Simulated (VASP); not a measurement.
# BaZn2O6 (Fm-3m) in VASP: a series of runs

Runs on BaZn2O6. Level: PBE. Tasks: single point.

All numbers are computed with VASP 6.6.1; they aren't measurements. Logs are shortened: lines on timing, memory, paths and dates and some standing lists are left out, and cuts for length are marked.

### Step 1. The cell of the first run

It takes space group Fm-3m (No. 225, cubic). Conventional cell: a = 8.101 Å, b = 8.101 Å, c = 8.101 Å, α = 90.00°, β = 90.00°, γ = 90.00°. Within 3.8 Å of Ba (site symmetry m-3m) lie 12 O at 2.86 Å and 8 Zn at 3.51 Å. Within 2.7 Å of Zn (site symmetry -43m) lie 6 O at 2.03 Å. O (site symmetry mmm) has 2 Zn at 2.03 Å within 2.7 Å.

### Step 2. Single point, PBE, collinear spin, ferromagnetic start (atoms taken out)

Contents of INCAR:

```
  ALGO = Normal
  EDIFF = 1E-6
  ENCUT = 520
  GGA = PE
  ISIF = 2
  ISMEAR = 0
  ISPIN = 2
  LASPH = T
  LCHARG = F
  LORBIT = 11
  LREAL = F
  LWAVE = F
  MAGMOM = 0 0.15 0.15 0.91 0.91 0.91 0.91 0.91 0.91
  NBANDS = 49
  NELM = 150
  PREC = Accurate
  SIGMA = 0.1
```

Contents of KPOINTS:

```
k-points
0
Gamma
  8 8 8
```

Contents of POSCAR:

```
BaZn2O6
1.0
    0.0000000000      4.0504847431      4.0504847431
    4.0504847431      0.0000000000      4.0504847431
    4.0504847431      4.0504847431      0.0000000000
Ba Zn O
1 2 6
Direct
    0.0000000000      0.0000000000      0.0000000000
    0.7500000000      0.7500000000      0.7500000000
    0.2500000000      0.2500000000      0.2500000000
    0.5000000000      0.0000000000      0.0000000000
    0.0000000000      0.5000000000      0.5000000000
    0.0000000000      0.5000000000      0.0000000000
    0.5000000000      0.0000000000      0.5000000000
    0.0000000000      0.0000000000      0.5000000000
    0.5000000000      0.5000000000      0.0000000000
```

Potentials or basis: VASP PAW PBE potentials, release 64 (Ba_sv, Zn, O).

Launch:

```sh
$ cat potpaw_PBE.64/Ba_sv/POTCAR potpaw_PBE.64/Zn/POTCAR potpaw_PBE.64/O/POTCAR > POTCAR
$ mpirun -np 1 vasp_std > vasp.out
```

OUTCAR:

```text
EDIFF = 1E-6
   ENCUT = 520
   GGA = PE
   ISIF = 2
   ISMEAR = 0
   ISPIN = 2
   LASPH = T
   LORBIT = 11
   LREAL = F
   NELM = 150
   PREC = Accurate

 ion  position               nearest neighbor table
   1  0.000  0.000  0.000-   4 2.86   6 2.86   8 2.86   5 2.86   7 2.86   8 2.86   5 2.86   6 2.86
                             9 2.86   4 2.86   7 2.86   9 2.86   3 3.51   2 3.51   2 3.51   3 3.51
   2  0.750  0.750  0.750-   4 2.03   5 2.03   6 2.03   7 2.03   8 2.03   9 2.03   1 3.51   1 3.51
                             1 3.51   1 3.51
   3  0.250  0.250  0.250-   4 2.03   5 2.03   6 2.03   7 2.03   8 2.03   9 2.03   1 3.51   1 3.51
                             1 3.51   1 3.51
   4  0.500  0.000  0.000-   2 2.03   3 2.03   1 2.86   1 2.86
   5  0.000  0.500  0.500-   2 2.03   3 2.03   1 2.86   1 2.86
   6  0.000  0.500  0.000-   2 2.03   3 2.03   1 2.86   1 2.86
   7  0.500  0.000  0.500-   2 2.03   3 2.03   1 2.86   1 2.86
   8  0.000  0.000  0.500-   2 2.03   3 2.03   1 2.86   1 2.86
   9  0.500  0.500  0.000-   2 2.03   3 2.03   1 2.86   1 2.86

  LATTYP: Found a face centered cubic cell.
 ALAT       =     8.1009694862

  Lattice vectors:

 A1 = (   0.0000000000,   4.0504847431,   4.0504847431)
 A2 = (   4.0504847431,   0.0000000000,   4.0504847431)
 A3 = (   4.0504847431,   4.0504847431,   0.0000000000)

Analysis of symmetry for initial positions (statically):
=====================================================================
 Subroutine PRICEL returns:
 Original cell was already a primitive cell.

 Routine SETGRP: Setting up the symmetry group for a
 face centered cubic supercell.

 Subroutine GETGRP returns: Found 48 space group operations
 (whereof 48 operations were pure point group operations)
 out of a pool of 48 trial point group operations.

The static configuration has the point symmetry O_h .

Analysis of symmetry for dynamics (positions and initial velocities):
=====================================================================
 Subroutine PRICEL returns:
 Original cell was already a primitive cell.

 Routine SETGRP: Setting up the symmetry group for a
 face centered cubic supercell.

 Subroutine GETGRP returns: Found 48 space group operations
 (whereof 48 operations were pure point group operations)
 out of a pool of 48 trial point group operations.

The dynamic configuration has the point symmetry O_h .

Analysis of structural, dynamic, and magnetic symmetry:
=====================================================================
 Subroutine PRICEL returns:
 Original cell was already a primitive cell.

 Routine SETGRP: Setting up the symmetry group for a
 face centered cubic supercell.

 Subroutine GETGRP returns: Found 48 space group operations
 (whereof 48 operations were pure point group operations)
 out of a pool of 48 trial point group operations.

The overall configuration has the point symmetry O_h .

 Subroutine INISYM returns: Found 48 space group operations
 (whereof 48 operations are pure point group operations),
 and found     1 'primitive' translations

----------------------------------------------------------------------------------------

                                     Primitive cell

  volume of cell :     132.9080

  direct lattice vectors                    reciprocal lattice vectors
     0.000000000  4.050484743  4.050484743    -0.123442015  0.123442015  0.123442015
     4.050484743  0.000000000  4.050484743     0.123442015 -0.123442015  0.123442015
     4.050484743  4.050484743  0.000000000     0.123442015  0.123442015 -0.123442015

  length of vectors
     5.728250458  5.728250458  5.728250458     0.213807842  0.213807842  0.213807842

  position of ions in fractional coordinates (direct lattice)
     0.000000000  0.000000000  0.000000000
     0.750000000  0.750000000  0.750000000
     0.250000000  0.250000000  0.250000000
     0.500000000  0.000000000  0.000000000
     0.000000000  0.500000000  0.500000000
     0.000000000  0.500000000  0.000000000
     0.500000000  0.000000000  0.500000000
     0.000000000  0.000000000  0.500000000
     0.500000000  0.500000000  0.000000000

  ion indices of the primitive-cell ions
   primitive index   ion index
                 1           1
                 2           2
                 3           3
                 4           4
                 5           5
                 6           6
                 7           7
                 8           8
                 9           9

----------------------------------------------------------------------------------------

 KPOINTS: k-points

Automatic generation of k-mesh.
 Grid dimensions read from file:
 generate k-points for:    8    8    8

 Generating k-lattice:

  Cartesian coordinates                     Fractional coordinates (reciprocal lattice)
    -0.015430252  0.015430252  0.015430252     0.125000000  0.000000000  0.000000000
     0.015430252 -0.015430252  0.015430252     0.000000000  0.125000000  0.000000000
     0.015430252  0.015430252 -0.015430252     0.000000000  0.000000000  0.125000000

  Length of vectors
     0.026725980  0.026725980  0.026725980

  Shift w.r.t. Gamma in fractional coordinates (k-lattice)
     0.000000000  0.000000000  0.000000000

 Subroutine IBZKPT returns following result:
 ===========================================

 Found     29 irreducible k-points:

 Following reciprocal coordinates:
            Coordinates               Weight
  0.000000  0.000000  0.000000      1.000000
  0.125000  0.000000  0.000000      8.000000
  0.250000  0.000000  0.000000      8.000000
  0.375000  0.000000  0.000000      8.000000
  0.500000  0.000000  0.000000      4.000000
  0.125000  0.125000  0.000000      6.000000
[... 16 lines left out ...]
  0.500000  0.250000  0.125000     48.000000
 -0.375000  0.250000  0.125000     24.000000
 [... further k-points ...]
   k-points           NKPTS =     29   k-points in BZ     NKDIM =     29   number of bands    NBANDS=     49
   number of dos      NEDOS =    301   number of ions     NIONS =      9
   total plane-waves  NPLWV = 110592
   dimension x,y,z NGX =    48 NGY =   48 NGZ =   48
   dimension x,y,z NGXF=    96 NGYF=   96 NGZF=   96
   ions per type =               1   2   6
   NGX,Y,Z   is equivalent  to a cutoff of  13.93, 13.93, 13.93 a.u.
   NGXF,Y,Z  is equivalent  to a cutoff of  27.86, 27.86, 27.86 a.u.
 SYSTEM =  unknown system
   PREC   = accura    normal or accurate (medium, high low for compatibility)
   ISTART =      0    job   : 0-new  1-cont  2-samecut
   ICHARG =      2    charge: 1-file 2-atom 10-const
   ISPIN  =      2    spin polarized calculation?
   LNONCOLLINEAR =      F non collinear calculations
   LSORBIT =      F    spin-orbit coupling
   LASPH  =      T    aspherical Exc in radial PAW
   ENCUT  =  520.0 eV  38.22 Ry    6.18 a.u.  10.65 10.65 10.65*2*pi/ulx,y,z
   NELM   =    150;   NELMIN=  2; NELMDL= -5     # of ELM steps
   EDIFF  = 0.1E-05   stopping-criterion for ELM
   LREAL  =      F    real-space projection
   EDIFFG = 0.1E-04   stopping-criterion for IOM
   NSW    =      0    number of steps for IOM
   IBRION =     -1    ionic relax: 0-MD 1-quasi-New 2-CG
   NFREE  =      0    steps in history (QN), initial steepest desc. (CG)
   ISIF   =      2    stress and relaxation
   ISYM   =      2    0-nonsym 1-usesym 2-fastsym
   POTIM  = 0.5000    time-step for ionic-motion
   TEBEG  =    0.0;   TEEND  =   0.0 temperature during run
   PSTRESS=    0.0 pullay stress
   NELECT =      70.0000    total number of electrons
   NUPDOWN=      -1.0000    fix difference up-down
   EMIN   =  10.00;   EMAX   =-10.00  energy-range for DOS
   EFERMI =   0.00;   METHOD = LEGACY
   ISMEAR =     0;   SIGMA  =   0.10  broadening in eV -4-tet -1-fermi 0-gaus
   EFERMI_NEDOS =   21; number of points for ismear=-14 and -15
   IALGO  =     38    algorithm
   IMIX   =      4    mixing-type and parameters
     AMIX     =   0.40;   BMIX     =  1.00
     AMIX_MAG =   1.60;   BMIX_MAG =  1.00
  volume/ion in A,a.u.               =      14.77        99.66
  Fermi-wavevector in a.u.,A,eV,Ry     =   1.322078  2.498366 23.781501  1.747891
  Thomas-Fermi vector in A             =   2.451786
   LORBIT       =     11    0 simple, 1 ext, 2 COOP (PROOUT), +10 PAW based schemes
   GGA     = PE    functional components
   LHFCALC =     F    Hartree Fock is set to
   AEXX    =    0.0000 exact exchange contribution
   IVDW    =     0    specifies the selected vdW correction
   LEPSILON=     F    determine dielectric tensor
   LRPA    =     F    only Hartree local field effects (RPA)
 spin polarized calculation
 Gauss-broadening in eV      SIGMA  =   0.10
  energy-cutoff  :      520.00
  volume of cell :      132.91
 maximum number of plane-waves:      3600
 NGX is ok and might be reduce to    48

 number of electron      69.9999987 magnetization       5.6922458

 Free energy of the ion-electron system (eV)
  ---------------------------------------------------
  ext. energy  EPLUGINS =         0.00000000
  ---------------------------------------------------
  free energy    TOTEN  =       -39.36613132 eV

  energy without entropy =      -39.33853804  energy(sigma->0) =      -39.35233468

 E-fermi :  -0.4115     XC(G=0):  -9.6092

 val. band max:       -0.4128155002   @ k =   0.1250   0.0000   0.0000
 cond. band min:      -0.4064366028   @ k =   0.2500   0.1250   0.0000
 fundamental gap:      0.0063788974
 Fermi energy:        -0.4115122984

 spin component 1

 k-point     1 :       0.0000    0.0000    0.0000
  band No.  band energies     occupation
      1     -24.6642      1.00000
      2     -18.3602      1.00000
      3     -17.5185      1.00000
      4     -17.5185      1.00000
      5     -17.5185      1.00000
      6     -17.2766      1.00000
[... 39 lines left out ...]
     46      10.9153      0.00000
     47      11.3431      0.00000
[... 1148 lines left out ...]
     46       9.2265      0.00000
     47      10.5637      0.00000

 [... further k-points ...]

 spin component 2

 k-point     1 :       0.0000    0.0000    0.0000
  band No.  band energies     occupation
      1     -24.6672      1.00000
      2     -17.0319      1.00000
      3     -16.0502      1.00000
      4     -16.0502      1.00000
      5     -16.0502      1.00000
      6     -15.7886      1.00000
[... 39 lines left out ...]
     46      11.4284      0.00000
     47      11.6762      0.00000
[... 1148 lines left out ...]
     46       9.7246      0.00000
     47      10.9794      0.00000

 [... further k-points ...]

 [bands above 47 left out]

------------------------ aborting loop because EDIFF is reached ----------------------------------------

  FORCE on cell =-STRESS in cart. coord.  units (eV):
  Direction    XX          YY          ZZ          XY          YZ          ZX
  --------------------------------------------------------------------------------------
  -------------------------------------------------------------------------------------
  Total        0.8780355      0.8780355      0.8780355      0.0000000      0.0000000      0.0000000
  in kB       10.5845322     10.5845322     10.5845322      0.0000000      0.0000000      0.0000000
  external PRESSURE =      10.5845322 kB  Pullay stress =       0.0000000 kB

 VOLUME and BASIS-vectors are now :
 -----------------------------------------------------------------------------
  energy-cutoff  :      520.00
  volume of cell :      132.91
      direct lattice vectors                 reciprocal lattice vectors
     0.000000000  4.050484743  4.050484743    -0.123442015  0.123442015  0.123442015
     4.050484743  0.000000000  4.050484743     0.123442015 -0.123442015  0.123442015
     4.050484743  4.050484743  0.000000000     0.123442015  0.123442015 -0.123442015

 POSITION                                       TOTAL-FORCE (eV/Angst)
 -----------------------------------------------------------------------------------
      0.00000      0.00000      0.00000        -0.000000     -0.000000      0.000000
      6.07573      6.07573      6.07573        -0.000000     -0.000000     -0.000000
      2.02524      2.02524      2.02524         0.000000      0.000000      0.000000
      0.00000      2.02524      2.02524        -0.000000     -0.000000      0.000000
      4.05048      2.02524      2.02524        -0.000000     -0.000000      0.000000
      2.02524      0.00000      2.02524        -0.000000     -0.000000      0.000000
      2.02524      4.05048      2.02524        -0.000000     -0.000000      0.000000
      2.02524      2.02524      0.00000        -0.000000     -0.000000      0.000000
      2.02524      2.02524      4.05048        -0.000000     -0.000000      0.000000
 -----------------------------------------------------------------------------------
    total drift:                                0.000000      0.000000      0.000000

  FREE ENERGIE OF THE ION-ELECTRON SYSTEM (eV)
  ---------------------------------------------------
  free  energy   TOTEN  =       -39.3661313160 eV

  energy  without entropy=      -39.3385380433  energy(sigma->0) =      -39.35233468

 total charge

# of ion       s       p       d       tot
------------------------------------------
    1        2.002   5.646   0.265   7.914
    2        0.442   0.504   9.822  10.768
    3        0.442   0.504   9.822  10.768
    4        1.590   3.233   0.000   4.823
    5        1.590   3.233   0.000   4.823
    6        1.590   3.233   0.000   4.823
    7        1.590   3.233   0.000   4.823
    8        1.590   3.233   0.000   4.823
    9        1.590   3.233   0.000   4.823
--------------------------------------------------
tot         12.428  26.051  19.908  58.387

 magnetization (x)

# of ion       s       p       d       tot
------------------------------------------
    1       -0.003   0.004  -0.026  -0.025
    2       -0.026  -0.013   0.152   0.113
    3       -0.026  -0.013   0.152   0.113
    4        0.010   0.758   0.000   0.768
    5        0.010   0.758   0.000   0.768
    6        0.010   0.758   0.000   0.768
    7        0.010   0.758   0.000   0.768
    8        0.010   0.758   0.000   0.768
    9        0.010   0.758   0.000   0.768
--------------------------------------------------
tot          0.006   4.527   0.279   4.811
```

Wall time 11 min (1 thread of Intel Xeon (Emerald Rapids), shared host); peak memory 0.58 GiB.

Results:

| Quantity | Value |
| --- | --- |
| Free energy | -39.3661 eV |
| Pressure | 1.1 GPa |
| Net moment | 5.69 μB per cell |
| Site moments | Ba -0.03; Zn +0.11; O +0.77 μB |
| Valence electrons inside the program's atomic spheres | Ba 7.91; Zn 10.77; O 4.82 |

Caveat: the cell differs from its parent crystal (atoms taken out); spin-orbit coupling is left out, which moves the levels of the heavy elements.

### Step 3. Single point, PBE (atoms taken out)

Contents of INCAR:

```
SYSTEM = BaZn2O6
  ALGO = Normal
  EDIFF = 1E-6
  ENCUT = 520
  GGA = PE
  ISIF = 2
  ISMEAR = 0
  LASPH = .True.
  LCHARG = .True.
  LELF = .True.
  LREAL = .False.
  LVHAR = .True.
  LWAVE = .False.
  NBANDS = 45
  NELM = 60
  PREC = Accurate
  SIGMA = 0.1
```

Contents of KPOINTS:

```
k-points
0
Gamma
  4 4 4
  0 0 0
```

POSCAR: that of step 2 with these lines changed.

```diff
@@ -2,5 +2,5 @@
 1.0
-    0.0000000000      4.0504847431      4.0504847431
-    4.0504847431      0.0000000000      4.0504847431
-    4.0504847431      4.0504847431      0.0000000000
+    0.0000000000      4.1487700200      4.1487700200
+    4.1487700200      0.0000000000      4.1487700200
+    4.1487700200      4.1487700200      0.0000000000
 Ba Zn O
```

Potentials or basis: VASP PAW PBE potentials, release 64 (Ba_sv, Zn, O).

Launch:

```sh
$ cat potpaw_PBE.64/Ba_sv/POTCAR potpaw_PBE.64/Zn/POTCAR potpaw_PBE.64/O/POTCAR > POTCAR
$ mpirun -np 1 vasp_std > vasp.out
```

Wall time 2.3 min (1 thread of Intel Xeon 8481C, shared host); peak memory 0.34 GiB.

It converged, with:

- Free energy: -37.9870 eV
- Pressure: -7.8 GPa
- Band gap on the k mesh: zero (bands 35 and 36 overlap by 0.58 eV)

Levels at points of the mesh, in eV from the Fermi level:
```csv
k point,band 31,band 32,band 33,band 34,band 35,band 36,band 37,band 38
"(0.00, 0.00, 0.00)",-0.06,-0.06,-0.06,0.34,0.34,0.34,0.63,0.63
"(0.50, 0.00, 0.00)",-0.58,-0.58,-0.20,0.03,0.03,0.07,0.19,0.19
"(0.50, 0.50, 0.00)",-0.70,-0.70,-0.41,-0.41,-0.24,-0.24,0.32,0.62
```

Caveat: the cell differs from its parent crystal (atoms taken out); the cell stands under tension; spin-orbit coupling is left out, which moves the levels of the heavy elements.

(Continued in part 2 of 2.)

The gap in the log of VASP goes by the Fermi energy; the results here count the filled bands.